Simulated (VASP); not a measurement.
A run of VASP 6.6.1 is set up as follows.

Contents of INCAR:

```
SYSTEM = Cd4Se
  ALGO = Normal
  EDIFF = 1E-6
  ENCUT = 500
  GGA = PE
  GGA_COMPAT = .False.
  ISIF = 2
  ISMEAR = 0
  LASPH = .True.
  LCHARG = .True.
  LELF = .True.
  LREAL = .False.
  LVHAR = .True.
  LWAVE = .False.
  NBANDS = 35
  NELM = 120
  PREC = Accurate
  SIGMA = 0.1
```

KPOINTS

```
k-points
0
Gamma
  4 4 2
  0 0 0
```

The input POSCAR:

```
Cd4Se
1.0
    4.3263075821      0.0000000000      0.0000000000
    0.0000000000      4.3263075821      0.0000000000
    0.0000000000      0.0000000000      7.5735059135
Cd Se
4 1
Direct
    0.5000000000      0.0000000000      0.7827036378
    0.0000000000      0.5000000000      0.2172963622
    0.0000000000      0.0000000000      0.5000000000
    0.5000000000      0.5000000000      0.5000000000
    0.0000000000      0.0000000000      0.0000000000
```

Potentials or basis: VASP PAW PBE potentials, release 64 (Cd, Se).

The run is started by

```sh
$ cat potpaw_PBE.64/Cd/POTCAR potpaw_PBE.64/Se/POTCAR > POTCAR
$ mpirun -np 1 vasp_std > vasp.out
```

What does it give for the largest force?

0.027 eV/Å.

What does it give for the band gap on the k mesh?

Zero (bands 27 and 28 overlap by 3.20 eV).

Estimate the pressure.

0.1 GPa.

Stress tensor (GPa, compression positive):
```
-0.28  0.00  0.00
 0.00 -0.28  0.00
 0.00  0.00  0.97
```

Caveat: the k points lie up to 0.41 Å⁻¹ apart, too coarse for converged energies and pressures of a metal.

Time and hardware: the PBE single point behind this (5 atoms in its input) took 40 s (wall time) on one MPI rank of Intel Xeon 8481C. The host was shared with other jobs, which can slow a run.
